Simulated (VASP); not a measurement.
**CdF2: single point with r2SCAN**

CdF2:

```xyz
3
Lattice="0.0000 2.6942 2.6942 2.6942 0.0000 2.6942 2.6942 2.6942 0.0000" Properties=species:S:1:pos:R:3 pbc="T T T"
Cd    0.0000    0.0000    0.0000
F     1.3471    1.3471    1.3471
F     4.0413    4.0413    4.0413
```

| Item | Value |
| --- | --- |
| Program | VASP 6.6.1 |
| Task | single point |
| Functional | r2SCAN |
| Potentials or basis | VASP PAW PBE potentials, release 64 (Cd, F) |
| Cutoff | 660 eV |
| k mesh | 6 × 6 × 6 |
| Occupations | methfessel-paxton, width 0.001 eV |
| Spin | no spin polarisation |

- Pressure: 0.7 GPa
- Band gap on the k mesh: 3.77 eV (least direct gap 4.26 eV)

Levels at points of the mesh, in eV from the valence-band top:
| k point | band 11 | band 12 | band 13 | band 14 | band 15 | band 16 |
| --- | --- | --- | --- | --- | --- | --- |
| (0.00, 0.00, 0.00) | -0.48 | -0.48 | -0.48 | 3.77 | 13.64 | 13.64 |
| (0.50, 0.00, 0.00) | -1.83 | -0.38 | -0.38 | 8.01 | 9.72 | 15.62 |
| (0.50, 0.50, 0.00) | -0.49 | -0.07 | -0.07 | 8.90 | 10.57 | 12.21 |

It took 38 s on 1 thread of Intel Xeon 8259CL (shared host), peak memory 0.19 GiB.

Caveat: the PAW data sets were made with another functional, which shifts forces and pressure a little. A k mesh can miss the band edges.
